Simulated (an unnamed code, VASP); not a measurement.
## Two plane-wave programs on VPt3

```xyz
8
Lattice="7.7400 0.0000 0.0000 0.0000 3.8700 0.0000 0.0000 0.0000 3.8700" Properties=species:S:1:pos:R:3 pbc="T T T"
V     0.0000    0.0000    0.0000
V     3.8700    0.0000    0.0000
Pt    0.0000    1.9350    1.9350
Pt    1.9350    0.0000    1.9350
Pt    1.9350    1.9350    0.0000
Pt    3.8700    1.9350    1.9350
Pt    5.8050    0.0000    1.9350
Pt    5.8050    1.9350    0.0000
```

Alike in both runs: task single point; functional r2SCAN; k mesh 4 × 8 × 8; occupations fermi-dirac, width 0.05 eV; no spin polarisation.

|  | VASP | unnamed code |
| --- | --- | --- |
| version | VASP 6.6.1 | unnamed code |
| potentials or method | VASP PAW PBE potentials, release 64 (V_sv, Pt) | PAW plane waves |
| plane-wave cutoff (eV) | 520 | 500 |
| valence electrons in the cell | 86 | 134 |

|  | VASP | unnamed code | unnamed code less VASP |
| --- | --- | --- | --- |
| pressure (GPa) | 4.1 | 3.4 | -0.66 |

VASP's potentials were made for PBE, not for r2SCAN. VASP's potentials hold 86 valence electrons a cell and the unnamed code's 134, so a difference there can come from the potentials and not from the codes.

Neither program's run includes spin-orbit coupling.

How long it took:

- unnamed code: 17 s of wall time on 2 threads of an AMD EPYC 9R45 (Zen 5), started by `dft run input.yaml --threads 2 --pin off --max-ram 5632MiB --backend cpu --events-out ev --progress --plain --runs-dir out`.

Each time is that of a single run on a host shared with other jobs, which can slow it. A time includes anything else that the run computed. The unnamed code was a development build.
